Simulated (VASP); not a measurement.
# WS2 in VASP: single point with PBEsol

Aim: the single point of WS2 with PBEsol.

All numbers are computed with VASP 6.6.1; they aren't measurements. Logs are shortened: lines on timing, memory, paths and dates and some standing lists are left out, and cuts for length are marked.

## Step 1: The cell of the first run

The cell holds a sheet with vacuum, 3 atoms: a = 3.146 Å, b = 3.146 Å, c = 30.080 Å, α = 90.00°, β = 90.00°, γ = 120.00°.

## Step 2: Single point, PBEsol

INCAR reads:

```
SYSTEM = WS2
PREC = Accurate
ENCUT = 400
EDIFF = 1E-6
ISMEAR = 0
SIGMA = 0.03
LREAL = .FALSE.
LASPH = .TRUE.
NELM = 120
ALGO = Normal
ISIF = 2
LWAVE = .FALSE.
LCHARG = .FALSE.
LDIPOL = .TRUE.
IDIPOL = 3
DIPOL = 0.5 0.5 0.285
GGA = PS
NBANDS = 20
GGA_COMPAT = .FALSE.
NELMDL = -8
```

KPOINTS reads:

```
regular mesh
0
G
  12 12 1
  0 0 0
```

POSCAR reads:

```
WS2
1.0
    3.1458461868      0.0000000000      0.0000000000
   -1.5729230934      2.7243827142      0.0000000000
    0.0000000000      0.0000000000     30.0800000023
S W
2 1
Direct
    0.6666666667      0.3333333333      0.2328140679
    0.6666666667      0.3333333333      0.3369997619
    0.3333333333      0.6666666667      0.2849069149
```

Potentials or basis: VASP PAW PBE potentials, release 64 (S, W_sv).

Launch:

```bash
$ cat potpaw_PBE.64/S/POTCAR potpaw_PBE.64/W_sv/POTCAR > POTCAR
$ mpirun -np 1 vasp_std > vasp.out
```

OUTCAR:

```text
SYSTEM = WS2
   PREC = Accurate
   ENCUT = 400
   EDIFF = 1E-6
   ISMEAR = 0
   LREAL = .FALSE.
   LASPH = .TRUE.
   NELM = 120
   ISIF = 2
   GGA = PS
   NELMDL = -8

 ion  position               nearest neighbor table
   1  0.667  0.333  0.233-   3 2.40   3 2.40   3 2.40
   2  0.667  0.333  0.337-   3 2.40   3 2.40   3 2.40
   3  0.333  0.667  0.285-   1 2.40   2 2.40   1 2.40   2 2.40   1 2.40   2 2.40

  LATTYP: Found a hexagonal cell.
 ALAT       =     3.1458461868
 C/A-ratio  =     9.5618152370

  Lattice vectors:

 A1 = (   3.1458461868,   0.0000000000,   0.0000000000)
 A2 = (  -1.5729230934,   2.7243827142,   0.0000000000)
 A3 = (   0.0000000000,   0.0000000000,  30.0800000023)

Analysis of symmetry for initial positions (statically):
=====================================================================
 Subroutine PRICEL returns:
 Original cell was already a primitive cell.

 Routine SETGRP: Setting up the symmetry group for a
 hexagonal supercell.

 Subroutine GETGRP returns: Found 12 space group operations
 (whereof  6 operations were pure point group operations)
 out of a pool of 24 trial point group operations.

The static configuration has the point symmetry C_3v.
 The point group associated with its full space group is D_3h.

Analysis of symmetry for dynamics (positions and initial velocities):
=====================================================================
 Subroutine PRICEL returns:
 Original cell was already a primitive cell.

 Routine SETGRP: Setting up the symmetry group for a
 hexagonal supercell.

 Subroutine GETGRP returns: Found 12 space group operations
 (whereof  6 operations were pure point group operations)
 out of a pool of 24 trial point group operations.

The dynamic configuration has the point symmetry C_3v.
 The point group associated with its full space group is D_3h.

 Subroutine INISYM returns: Found 12 space group operations
 (whereof  6 operations are pure point group operations),
 and found     1 'primitive' translations

----------------------------------------------------------------------------------------

                                     Primitive cell

  volume of cell :     257.8003

  direct lattice vectors                    reciprocal lattice vectors
     3.145846187  0.000000000  0.000000000     0.317879496  0.183527813  0.000000000
    -1.572923093  2.724382714  0.000000000     0.000000000  0.367055625  0.000000000
     0.000000000  0.000000000 30.080000002     0.000000000  0.000000000  0.033244681

  length of vectors
     3.145846187  3.145846187 30.080000002     0.367055625  0.367055625  0.033244681

  position of ions in fractional coordinates (direct lattice)
     0.666666667  0.333333333  0.232814068
     0.666666667  0.333333333  0.336999762
     0.333333333  0.666666667  0.284906915

  ion indices of the primitive-cell ions
   primitive index   ion index
                 1           1
                 2           2
                 3           3

----------------------------------------------------------------------------------------

 KPOINTS: regular mesh

Automatic generation of k-mesh.
 Grid dimensions read from file:
 generate k-points for:   12   12    1

 Generating k-lattice:

  Cartesian coordinates                     Fractional coordinates (reciprocal lattice)
     0.026489958  0.015293984  0.000000000     0.083333333 -0.000000000  0.000000000
     0.000000000  0.030587969  0.000000000     0.000000000  0.083333333  0.000000000
     0.000000000  0.000000000  0.033244681     0.000000000  0.000000000  1.000000000

  Length of vectors
     0.030587969  0.030587969  0.033244681

  Shift w.r.t. Gamma in fractional coordinates (k-lattice)
     0.000000000  0.000000000  0.000000000

 Subroutine IBZKPT returns following result:
 ===========================================

 Found     19 irreducible k-points:

 Following reciprocal coordinates:
            Coordinates               Weight
  0.000000  0.000000  0.000000      1.000000
  0.083333  0.000000  0.000000      6.000000
  0.166667  0.000000  0.000000      6.000000
  0.250000  0.000000  0.000000      6.000000
  0.333333  0.000000  0.000000      6.000000
  0.416667  0.000000  0.000000      6.000000
[... 11 lines left out ...]
  0.333333  0.250000  0.000000     12.000000
  0.333333  0.333333  0.000000      2.000000
   k-points           NKPTS =     19   k-points in BZ     NKDIM =     19   number of bands    NBANDS=     20
   number of dos      NEDOS =    301   number of ions     NIONS =      3
   total plane-waves  NPLWV = 112896
   dimension x,y,z NGX =    24 NGY =   24 NGZ =  196
   dimension x,y,z NGXF=    48 NGYF=   48 NGZF=  392
   ions per type =               2   1
   NGX,Y,Z   is equivalent  to a cutoff of  12.68, 12.68, 10.83 a.u.
   NGXF,Y,Z  is equivalent  to a cutoff of  25.37, 25.37, 21.67 a.u.
 SYSTEM =  WS2
   PREC   = accura    normal or accurate (medium, high low for compatibility)
   ISTART =      0    job   : 0-new  1-cont  2-samecut
   ICHARG =      2    charge: 1-file 2-atom 10-const
   ISPIN  =      1    spin polarized calculation?
   LNONCOLLINEAR =      F non collinear calculations
   LSORBIT =      F    spin-orbit coupling
   LASPH  =      T    aspherical Exc in radial PAW
   ENCUT  =  400.0 eV  29.40 Ry    5.42 a.u.   5.13  5.13 49.05*2*pi/ulx,y,z
   NELM   =    120;   NELMIN=  2; NELMDL= -8     # of ELM steps
   EDIFF  = 0.1E-05   stopping-criterion for ELM
   LREAL  =      F    real-space projection
   EDIFFG = 0.1E-04   stopping-criterion for IOM
   NSW    =      0    number of steps for IOM
   IBRION =     -1    ionic relax: 0-MD 1-quasi-New 2-CG
   NFREE  =      0    steps in history (QN), initial steepest desc. (CG)
   ISIF   =      2    stress and relaxation
   ISYM   =      2    0-nonsym 1-usesym 2-fastsym
   POTIM  = 0.5000    time-step for ionic-motion
   TEBEG  =    0.0;   TEEND  =   0.0 temperature during run
   PSTRESS=    0.0 pullay stress
   NELECT =      26.0000    total number of electrons
   NUPDOWN=      -1.0000    fix difference up-down
   EMIN   =  10.00;   EMAX   =-10.00  energy-range for DOS
   EFERMI =   0.00;   METHOD = LEGACY
   ISMEAR =     0;   SIGMA  =   0.03  broadening in eV -4-tet -1-fermi 0-gaus
   EFERMI_NEDOS =   21; number of points for ismear=-14 and -15
   IALGO  =     38    algorithm
   IMIX   =      4    mixing-type and parameters
     AMIX     =   0.40;   BMIX     =  1.00
     AMIX_MAG =   1.60;   BMIX_MAG =  1.00
  volume/ion in A,a.u.               =      85.93       579.91
  Fermi-wavevector in a.u.,A,eV,Ry     =   0.762029  1.440026  7.900741  0.580688
  Thomas-Fermi vector in A             =   1.861400
   LORBIT       =      0    0 simple, 1 ext, 2 COOP (PROOUT), +10 PAW based schemes
   GGA     = PS    functional components
   LHFCALC =     F    Hartree Fock is set to
   AEXX    =    0.0000 exact exchange contribution
   IVDW    =     0    specifies the selected vdW correction
   LEPSILON=     F    determine dielectric tensor
   LRPA    =     F    only Hartree local field effects (RPA)
 non-spin polarized calculation
 Gauss-broadening in eV      SIGMA  =   0.03
  energy-cutoff  :      400.00
  volume of cell :      257.80
 maximum number of plane-waves:      4705
 NGX is ok and might be reduce to    24

 dipolmoment           0.000000      0.000000     -0.000026 electrons x Angstroem

 number of electron      25.9999996 magnetization

 dipolmoment           0.000000      0.000000      0.000005 electrons x Angstroem

 Free energy of the ion-electron system (eV)
  ---------------------------------------------------
  ext. energy  EPLUGINS =         0.00000000
  ---------------------------------------------------
  free energy    TOTEN  =       -25.24741431 eV

  energy without entropy =      -25.24741431  energy(sigma->0) =      -25.24741431

 E-fermi :  -2.9581     XC(G=0):  -2.6183

 val. band max:       -3.1359427002   @ k =   0.3333   0.3333   0.0000
 cond. band min:      -1.1952147334   @ k =   0.3333   0.3333   0.0000
 fundamental gap:      1.9407279668
 Fermi energy:        -2.9580537980

 k-point     1 :       0.0000    0.0000    0.0000
  band No.  band energies     occupation
      1     -77.0422      2.00000
      2     -41.3196      2.00000
      3     -41.1250      2.00000
      4     -41.1250      2.00000
      5     -18.0272      2.00000
      6     -16.3341      2.00000
[... 12 lines left out ...]
     19       2.2722      0.00000
     20       2.5150      0.00000

 k-point     2 :       0.0833    0.0000    0.0000
  band No.  band energies     occupation
      1     -77.0408      2.00000
      2     -41.3149      2.00000
      3     -41.1512      2.00000
      4     -41.1311      2.00000
      5     -17.9060      2.00000
      6     -16.2894      2.00000
[... 12 lines left out ...]
     19       2.4135      0.00000
     20       2.7456      0.00000

 k-point     3 :       0.1667    0.0000    0.0000
  band No.  band energies     occupation
      1     -77.0371      2.00000
      2     -41.3020      2.00000
      3     -41.2221      2.00000
      4     -41.1476      2.00000
      5     -17.5606      2.00000
      6     -16.1625      2.00000
[... 12 lines left out ...]
     19       2.8247      0.00000
     20       3.1934      0.00000

 k-point     4 :       0.2500    0.0000    0.0000
  band No.  band energies     occupation
      1     -77.0322      2.00000
      2     -41.3176      2.00000
      3     -41.2842      2.00000
      4     -41.1700      2.00000
      5     -17.0459      2.00000
      6     -15.9755      2.00000
[... 314 lines left out ...]
 k-point    18 :       0.3333    0.2500    0.0000
  band No.  band energies     occupation
      1     -77.0203      2.00000
      2     -41.4388      2.00000
      3     -41.3250      2.00000
      4     -41.2421      2.00000
      5     -15.5123      2.00000
      6     -15.3995      2.00000
[... 12 lines left out ...]
     19       4.6949      0.00000
     20       6.0509      0.00000

 k-point    19 :       0.3333    0.3333    0.0000
  band No.  band energies     occupation
      1     -77.0196      2.00000
      2     -41.4086      2.00000
      3     -41.3711      2.00000
      4     -41.2397      2.00000
      5     -15.4109      2.00000
      6     -15.3531      2.00000
[... 12 lines left out ...]
     19       4.0589      0.00000
     20       6.2374      0.00000

------------------------ aborting loop because EDIFF is reached ----------------------------------------

 vacuum level on the upper side and lower side of the slab       (xc-potential included)        -0.008        -0.008

  FORCE on cell =-STRESS in cart. coord.  units (eV):
  Direction    XX          YY          ZZ          XY          YZ          ZX
  --------------------------------------------------------------------------------------
  -------------------------------------------------------------------------------------
  Total        0.0320228      0.0320228      0.0339253      0.0000000      0.0000000      0.0000000
  in kB        0.1990155      0.1990155      0.2108387      0.0000000      0.0000000      0.0000000
  external PRESSURE =       0.2029566 kB  Pullay stress =       0.0000000 kB

 VOLUME and BASIS-vectors are now :
 -----------------------------------------------------------------------------
  energy-cutoff  :      400.00
  volume of cell :      257.80
      direct lattice vectors                 reciprocal lattice vectors
     3.145846187  0.000000000  0.000000000     0.317879496  0.183527813  0.000000000
    -1.572923093  2.724382714  0.000000000     0.000000000  0.367055625  0.000000000
     0.000000000  0.000000000 30.080000002     0.000000000  0.000000000  0.033244681

 POSITION                                       TOTAL-FORCE (eV/Angst)
 -----------------------------------------------------------------------------------
      1.57292      0.90813      7.00305        -0.000000      0.000000     -0.019083
      1.57292      0.90813     10.13695        -0.000000      0.000000      0.019083
     -0.00000      1.81626      8.57000         0.000000     -0.000000     -0.000000
 -----------------------------------------------------------------------------------
    total drift:                               -0.000000      0.000000      0.000192

  FREE ENERGIE OF THE ION-ELECTRON SYSTEM (eV)
  ---------------------------------------------------
  free  energy   TOTEN  =       -25.2474143058 eV

  energy  without entropy=      -25.2474143058  energy(sigma->0) =      -25.24741431

 vacuum level on the upper side and lower side of the slab         2.562         2.562
```

It took 2.4 min on 1 thread of Intel Xeon 8481C, shared host; peak memory 0.34 GiB.

Results:

```
Free energy            : -25.2474 eV
Largest force          : 0.019 eV/Å
Band gap on the k mesh : 1.94 eV
```

Forces on the atoms (eV/Å):
```
S    0.000  0.000 -0.019
S    0.000  0.000  0.019
W    0.000  0.000  0.000
```

Levels at points of the mesh, in eV from the valence-band top:
```csv
k point,band 9,band 10,band 11,band 12,band 13,band 14,band 15,band 16,band 17,band 18
"(0.00, 0.00, 0.00)",-2.85,-2.19,-1.57,-1.57,-0.13,2.99,2.99,3.17,3.17,5.12
"(0.50, 0.00, 0.00)",-4.52,-3.44,-2.19,-1.19,-0.97,3.01,3.43,4.09,4.86,5.17
```

Caveat: the PAW data sets were made with another functional, which shifts forces and pressure a little; spin-orbit coupling is left out, which moves the levels of the heavy elements.
